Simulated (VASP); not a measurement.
# CuNiAu (P3m1) in VASP: single point with PBE

Aim: the single point of CuNiAu with PBE.

Everything below comes from runs of VASP 6.6.1. Logs are shortened: lines on timing, memory, paths and dates and some standing lists are left out, and cuts for length are marked.

## 1. The cell of the first run

The structure is trigonal, space group P3m1 (No. 156). The conventional cell has a = 2.746 Å, b = 2.746 Å, c = 6.341 Å, α = 90.00°, β = 90.00°, γ = 120.00°. Within 3.3 Å of Cu (site symmetry 3m) lie 3 Ni at 2.48 Å and 3 Au at 2.74 Å and 6 Cu at 2.75 Å. Within 3.3 Å of Ni (site symmetry 3m) lie 3 Cu at 2.48 Å and 3 Au at 2.71 Å and 6 Ni at 2.75 Å. Au (site symmetry 3m) has 3 Ni at 2.71 Å and 3 Cu at 2.74 Å and 6 Au at 2.75 Å within 3.6 Å.

## 2. Single point, PBE

POSCAR

```
CuNiAu
1.0
    2.7458229106      0.0000000000      0.0000000000
   -1.3729114553      2.3779523948      0.0000000000
    0.0000000000      0.0000000000      6.3409791168
Cu Ni Au
1 1 1
Direct
    0.0000000000      0.0000000000      0.3509230000
    0.6666666667      0.3333333333      0.6512210000
    0.3333333333      0.6666666667      0.9978560000
```

INCAR.step1

```
SYSTEM = CuNiAu
  ALGO = Normal
  EDIFF = 1E-6
  ENCUT = 520
  GGA = PE
  GGA_COMPAT = .False.
  ISIF = 2
  ISMEAR = 0
  LASPH = .True.
  LCHARG = .True.
  LMAXMIX = 4
  LORBIT = 11
  LREAL = .False.
  LWAVE = .False.
  NBANDS = 23
  NEDOS = 2001
  NELM = 120
  PREC = Accurate
  SIGMA = 0.1
```

KPOINTS.step1

```
k-points
0
Gamma
  6 6 2
  0 0 0
```

INCAR.step2

```
SYSTEM = CuNiAu
  ALGO = Normal
  EDIFF = 1E-6
  ENCUT = 520
  GGA = PE
  GGA_COMPAT = .False.
  ICHARG = 11
  ISIF = 2
  ISMEAR = -5
  LASPH = .True.
  LCHARG = .False.
  LMAXMIX = 4
  LORBIT = 10
  LREAL = .False.
  LWAVE = .False.
  NBANDS = 23
  NEDOS = 2001
  NELM = 120
  PREC = Accurate
  SIGMA = 0.1
```

KPOINTS.step2

```
k-points
0
Gamma
  9 9 3
  0 0 0
```

Potentials or basis: VASP PAW PBE potentials, release 64 (Cu, Ni, Au).

Command:

```sh
> cat potpaw_PBE.64/Cu/POTCAR potpaw_PBE.64/Ni/POTCAR potpaw_PBE.64/Au/POTCAR > POTCAR
> cp INCAR.step1 INCAR
> cp KPOINTS.step1 KPOINTS
> mpirun -np 1 vasp_std > vasp.out
> cp INCAR.step2 INCAR
> cp KPOINTS.step2 KPOINTS
> mpirun -np 1 vasp_std > vasp.out
```

OUTCAR:

```text
SYSTEM = CuNiAu
   EDIFF = 1E-6
   ENCUT = 520
   GGA = PE
   ICHARG = 11
   ISIF = 2
   ISMEAR = -5
   LASPH = .True.
   LORBIT = 10
   LREAL = .False.
   NELM = 120
   PREC = Accurate

 ion  position               nearest neighbor table
   1  0.000  0.000  0.351-   2 2.48   2 2.48   2 2.48   3 2.74   3 2.74   3 2.74
   2  0.667  0.333  0.651-   1 2.48   1 2.48   1 2.48   3 2.71   3 2.71   3 2.71
   3  0.333  0.667  0.998-   2 2.71   2 2.71   2 2.71   1 2.74   1 2.74   1 2.74

  LATTYP: Found a hexagonal cell.
 ALAT       =     2.7458229106
 C/A-ratio  =     2.3093183076

  Lattice vectors:

 A1 = (   2.7458229106,   0.0000000000,   0.0000000000)
 A2 = (  -1.3729114553,   2.3779523948,   0.0000000000)
 A3 = (   0.0000000000,   0.0000000000,   6.3409791168)

Analysis of symmetry for initial positions (statically):
=====================================================================
 Subroutine PRICEL returns:
 Original cell was already a primitive cell.

 Routine SETGRP: Setting up the symmetry group for a
 hexagonal supercell.

 Subroutine GETGRP returns: Found  6 space group operations
 (whereof  6 operations were pure point group operations)
 out of a pool of 24 trial point group operations.

The static configuration has the point symmetry C_3v.

Analysis of symmetry for dynamics (positions and initial velocities):
=====================================================================
 Subroutine PRICEL returns:
 Original cell was already a primitive cell.

 Routine SETGRP: Setting up the symmetry group for a
 hexagonal supercell.

 Subroutine GETGRP returns: Found  6 space group operations
 (whereof  6 operations were pure point group operations)
 out of a pool of 24 trial point group operations.

The dynamic configuration has the point symmetry C_3v.

 Subroutine INISYM returns: Found  6 space group operations
 (whereof  6 operations are pure point group operations),
 and found     1 'primitive' translations

----------------------------------------------------------------------------------------

                                     Primitive cell

  volume of cell :      41.4030

  direct lattice vectors                    reciprocal lattice vectors
     2.745822911  0.000000000  0.000000000     0.364189546  0.210264933  0.000000000
    -1.372911455  2.377952395  0.000000000     0.000000000  0.420529865  0.000000000
     0.000000000  0.000000000  6.340979117     0.000000000  0.000000000  0.157704352

  length of vectors
     2.745822911  2.745822911  6.340979117     0.420529865  0.420529865  0.157704352

  position of ions in fractional coordinates (direct lattice)
     0.000000000  0.000000000  0.350923000
     0.666666667  0.333333333  0.651221000
     0.333333333  0.666666667  0.997856000

  ion indices of the primitive-cell ions
   primitive index   ion index
                 1           1
                 2           2
                 3           3

----------------------------------------------------------------------------------------

 KPOINTS: k-points

Automatic generation of k-mesh.
 Grid dimensions read from file:
 generate k-points for:    9    9    3

 Generating k-lattice:

  Cartesian coordinates                     Fractional coordinates (reciprocal lattice)
     0.040465505  0.023362770  0.000000000     0.111111111  0.000000000  0.000000000
     0.000000000  0.046725541  0.000000000     0.000000000  0.111111111  0.000000000
     0.000000000  0.000000000  0.052568117     0.000000000  0.000000000  0.333333333

  Length of vectors
     0.046725541  0.046725541  0.052568117

  Shift w.r.t. Gamma in fractional coordinates (k-lattice)
     0.000000000  0.000000000  0.000000000

 TETIRR: Found    321 inequivalent tetrahedra from     1458

 Subroutine IBZKPT returns following result:
 ===========================================

 Found     31 irreducible k-points:

 Following reciprocal coordinates:
            Coordinates               Weight
  0.000000  0.000000  0.000000      1.000000
  0.111111  0.000000  0.000000      6.000000
  0.222222  0.000000  0.000000      6.000000
  0.333333  0.000000  0.000000      6.000000
  0.444444  0.000000  0.000000      6.000000
  0.111111  0.111111  0.000000      6.000000
[... 16 lines left out ...]
  0.222222  0.111111  0.333333     12.000000
 -0.111111  0.333333  0.333333     12.000000
 [... further k-points ...]
   k-points           NKPTS =     31   k-points in BZ     NKDIM =     31   number of bands    NBANDS=     23
   number of dos      NEDOS =   2001   number of ions     NIONS =      3
   total plane-waves  NPLWV =  19200
   dimension x,y,z NGX =    20 NGY =   20 NGZ =   48
   dimension x,y,z NGXF=    40 NGYF=   40 NGZF=   96
   ions per type =               1   1   1
   NGX,Y,Z   is equivalent  to a cutoff of  12.11, 12.11, 12.58 a.u.
   NGXF,Y,Z  is equivalent  to a cutoff of  24.22, 24.22, 25.17 a.u.
 SYSTEM =  CuNiAu
   PREC   = accura    normal or accurate (medium, high low for compatibility)
   ISTART =      0    job   : 0-new  1-cont  2-samecut
   ICHARG =     11    charge: 1-file 2-atom 10-const
   ISPIN  =      1    spin polarized calculation?
   LNONCOLLINEAR =      F non collinear calculations
   LSORBIT =      F    spin-orbit coupling
   LASPH  =      T    aspherical Exc in radial PAW
   ENCUT  =  520.0 eV  38.22 Ry    6.18 a.u.   5.11  5.11 11.79*2*pi/ulx,y,z
   NELM   =    120;   NELMIN=  2; NELMDL=  0     # of ELM steps
   EDIFF  = 0.1E-05   stopping-criterion for ELM
   LREAL  =      F    real-space projection
   EDIFFG = 0.1E-04   stopping-criterion for IOM
   NSW    =      0    number of steps for IOM
   IBRION =     -1    ionic relax: 0-MD 1-quasi-New 2-CG
   NFREE  =      0    steps in history (QN), initial steepest desc. (CG)
   ISIF   =      2    stress and relaxation
   ISYM   =      2    0-nonsym 1-usesym 2-fastsym
   POTIM  = 0.5000    time-step for ionic-motion
   TEBEG  =    0.0;   TEEND  =   0.0 temperature during run
   PSTRESS=    0.0 pullay stress
   NELECT =      32.0000    total number of electrons
   NUPDOWN=      -1.0000    fix difference up-down
   EMIN   =  10.00;   EMAX   =-10.00  energy-range for DOS
   EFERMI =   0.00;   METHOD = LEGACY
   ISMEAR =    -5;   SIGMA  =   0.10  broadening in eV -4-tet -1-fermi 0-gaus
   EFERMI_NEDOS =   21; number of points for ismear=-14 and -15
   IALGO  =     38    algorithm
   IMIX   =      4    mixing-type and parameters
     AMIX     =   0.40;   BMIX     =  1.00
     AMIX_MAG =   1.60;   BMIX_MAG =  1.00
  volume/ion in A,a.u.               =      13.80        93.13
  Fermi-wavevector in a.u.,A,eV,Ry     =   1.502384  2.839093 30.710477  2.257156
  Thomas-Fermi vector in A             =   2.613631
   LORBIT       =     10    0 simple, 1 ext, 2 COOP (PROOUT), +10 PAW based schemes
   GGA     = PE    functional components
   LHFCALC =     F    Hartree Fock is set to
   AEXX    =    0.0000 exact exchange contribution
   IVDW    =     0    specifies the selected vdW correction
   LEPSILON=     F    determine dielectric tensor
   LRPA    =     F    only Hartree local field effects (RPA)
 non-spin polarized calculation
 Fermi weights with tetrahedron method with Bloechl corrections
  energy-cutoff  :      520.00
  volume of cell :       41.40
 maximum number of plane-waves:      1130

 number of electron      31.9999990 magnetization

 Free energy of the ion-electron system (eV)
  ---------------------------------------------------
  ext. energy  EPLUGINS =         0.00000000
  ---------------------------------------------------
  free energy    TOTEN  =       -12.11521274 eV

  energy without entropy =      -12.11521274  energy(sigma->0) =      -12.11521274

 E-fermi :   8.4201     XC(G=0): -12.6157

 val. band max:        8.4268829703   @ k =   0.2222   0.2222   0.0000
 cond. band min:       8.1769148938   @ k =   0.1111   0.0000   0.0000
 fundamental gap:     -0.2499680765
 Fermi energy:         8.4201155001

 k-point     1 :       0.0000    0.0000    0.0000
  band No.  band energies     occupation
      1      -1.3176      2.00000
      2       1.1233      2.00000
      3       3.2948      2.00000
      4       3.2948      2.00000
      5       3.5926      2.00000
      6       4.6768      2.00000
[... 15 lines left out ...]
     22      27.7213      0.00000
     23      27.7806      0.00000

 k-point     2 :       0.1111    0.0000    0.0000
  band No.  band energies     occupation
      1      -0.8870      2.00000
      2       1.4202      2.00000
      3       3.0943      2.00000
      4       3.5089      2.00000
      5       3.5950      2.00000
      6       4.6111      2.00000
[... 15 lines left out ...]
     22      24.6439      0.00000
     23      25.2658      0.00000

 k-point     3 :       0.2222    0.0000    0.0000
  band No.  band energies     occupation
      1       0.2141      2.00000
      2       2.0073      2.00000
      3       2.9120      2.00000
      4       3.0362      2.00000
      5       4.4118      2.00000
      6       4.6613      2.00000
[... 15 lines left out ...]
     22      22.4856      0.00000
     23      22.7977      0.00000

 k-point     4 :       0.3333    0.0000    0.0000
  band No.  band energies     occupation
      1       0.9216      2.00000
      2       2.2618      2.00000
      3       2.5975      2.00000
      4       4.0281      2.00000
      5       4.6284      2.00000
      6       4.8604      2.00000
[... 15 lines left out ...]
     22      20.1916      0.00000
     23      20.8290      0.00000

 k-point     5 :       0.4444    0.0000    0.0000
  band No.  band energies     occupation
      1       0.8049      2.00000
      2       1.9139      2.00000
      3       3.3548      2.00000
      4       4.5064      2.00000
      5       4.5210      2.00000
      6       5.0333      2.00000
[... 15 lines left out ...]
     22      19.6440      0.00000
     23      20.8197      0.00000

 k-point     6 :       0.1111    0.1111    0.0000
  band No.  band energies     occupation
      1      -0.0892      2.00000
      2       1.9477      2.00000
      3       2.7532      2.00000
      4       3.1426      2.00000
      5       4.2348      2.00000
      6       4.6116      2.00000
[... 15 lines left out ...]
     22      21.3329      0.00000
     23      24.1645      0.00000

 k-point     7 :       0.2222    0.1111    0.0000
  band No.  band energies     occupation
      1       1.1021      2.00000
      2       2.3026      2.00000
      3       2.5794      2.00000
      4       3.0409      2.00000
      5       4.4177      2.00000
      6       4.7528      2.00000
[... 353 lines left out ...]
     22      19.0324      0.00000
     23      20.4159      0.00000

 k-point    21 :       0.0000    0.4444    0.3333
  band No.  band energies     occupation
      1       0.8086      2.00000
      2       1.8757      2.00000
      3       3.3775      2.00000
      4       4.4705      2.00000
      5       4.4982      2.00000
      6       5.0778      2.00000
[... 15 lines left out ...]
     22      18.8048      0.00000
     23      20.3962      0.00000

 k-point    22 :       0.1111    0.1111    0.3333
  band No.  band energies     occupation
      1       0.1274      2.00000
      2       1.8379      2.00000
      3       2.6953      2.00000
      4       2.7709      2.00000
      5       4.2122      2.00000
      6       4.2585      2.00000
[... 15 lines left out ...]
     22      22.8772      0.00000
     23      23.1859      0.00000

 k-point    23 :       0.2222    0.1111    0.3333
  band No.  band energies     occupation
      1       1.2171      2.00000
      2       2.2050      2.00000
      3       2.5821      2.00000
      4       3.0798      2.00000
      5       4.3751      2.00000
      6       4.5583      2.00000
[... 15 lines left out ...]
     22      20.0119      0.00000
     23      21.5545      0.00000

 k-point    24 :      -0.1111    0.3333    0.3333
  band No.  band energies     occupation
      1       1.2582      2.00000
      2       2.1288      2.00000
      3       2.6672      2.00000
      4       3.1095      2.00000
      5       4.1736      2.00000
      6       4.5717      2.00000
[... 15 lines left out ...]
     22      19.9469      0.00000
     23      21.6944      0.00000

 [... further k-points ...]

------------------------ aborting loop because EDIFF is reached ----------------------------------------

  FORCE on cell =-STRESS in cart. coord.  units (eV):
  Direction    XX          YY          ZZ          XY          YZ          ZX
  --------------------------------------------------------------------------------------
  -------------------------------------------------------------------------------------
  Total       -1.6986144     -1.6986144     -0.2343072      0.0000000      0.0000000      0.0000000
  in kB      -65.7314745    -65.7314745     -9.0670122      0.0000000      0.0000000      0.0000000
  external PRESSURE =     -46.8433204 kB  Pullay stress =       0.0000000 kB

 VOLUME and BASIS-vectors are now :
 -----------------------------------------------------------------------------
  energy-cutoff  :      520.00
  volume of cell :       41.40
      direct lattice vectors                 reciprocal lattice vectors
     2.745822911  0.000000000  0.000000000     0.364189546  0.210264933  0.000000000
    -1.372911455  2.377952395  0.000000000     0.000000000  0.420529865  0.000000000
     0.000000000  0.000000000  6.340979117     0.000000000  0.000000000  0.157704352

 POSITION                                       TOTAL-FORCE (eV/Angst)
 -----------------------------------------------------------------------------------
      0.00000      0.00000      2.22520        -0.000000      0.000000     -0.055941
      1.37291      0.79265      4.12938         0.000000      0.000000      0.050010
     -0.00000      1.58530      6.32738        -0.000000     -0.000000      0.005931
 -----------------------------------------------------------------------------------
    total drift:                               -0.001818      0.001049     -0.027368

  FREE ENERGIE OF THE ION-ELECTRON SYSTEM (eV)
  ---------------------------------------------------
  free  energy   TOTEN  =       -12.1152127369 eV

  energy  without entropy=      -12.1152127369  energy(sigma->0) =      -12.11521274

 total charge

# of ion       s       p       d       tot
------------------------------------------
    1        0.412   0.323   9.189   9.925
    2        0.412   0.348   8.310   9.070
    3        0.615   0.460   8.755   9.829
--------------------------------------------------
tot          1.439   1.131  26.253  28.824
```

Run time: 26 s. Hardware: 1 thread of Intel Xeon (Emerald Rapids), shared host; peak memory 0.17 GiB.

What came out:

* Valence electrons inside the program's atomic spheres: Cu 9.93; Ni 9.07; Au 9.83

Caveat: the k points lie up to 0.50 Å⁻¹ apart; spin-orbit coupling is left out, which moves the levels of the heavy elements.
